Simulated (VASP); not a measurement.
Write the native input for VASP 6.6.1 that does the following.

```
Task                   : electric field gradients
Functional             : PBE
Potentials or basis    : VASP PAW PBE potentials, release 64 (As)
Cutoff                 : 520 eV
k mesh                 : 16 × 16 × 16
Occupations            : fermi-dirac, width 0.05 eV
Spin                   : no spin polarisation
Dipole correction      : no
Further INCAR settings : ALGO = Normal; EDIFF = 1e-08; NBANDS = 8
```

The structure of As lies in POSCAR:

```
As
1.0
   -1.7061432614      1.7061432614      1.7061432614
    1.7061432614     -1.7061432614      1.7061432614
    1.7061432614      1.7061432614     -1.7061432614
As
1
Direct
    0.0000000000      0.0000000000      0.0000000000
```

This cell differs from its parent crystal: volume scaled by 1.04.

These files were run (other wordings do the same):

INCAR

```
SYSTEM = As
PREC = Accurate
ENCUT = 520
EDIFF = 1E-8
ISMEAR = -1
SIGMA = 0.05
LREAL = .False.
LASPH = .True.
NELM = 100
ALGO = Normal
ISIF = 2
LWAVE = .False.
LCHARG = .False.
GGA = PE
LEFG = .True.
NBANDS = 8
```

KPOINTS

```
regular mesh
0
Gamma
  16 16 16
  0 0 0
```

Potentials or basis: VASP PAW PBE potentials, release 64 (As).

Command:

```bash
$ cat potpaw_PBE.64/As/POTCAR > POTCAR
$ mpirun -np 1 vasp_std > vasp.out
```

Results of the run:

```yaml
Pressure: -2.9 GPa
```

Caveat: without QUAD_EFG the Cq values of the log hold for a quadrupole moment of 1 mb, not for the nuclei.

Run time: 29 s on 1 thread of Intel Xeon 8259CL, on a shared host, peak memory 0.15 GiB.
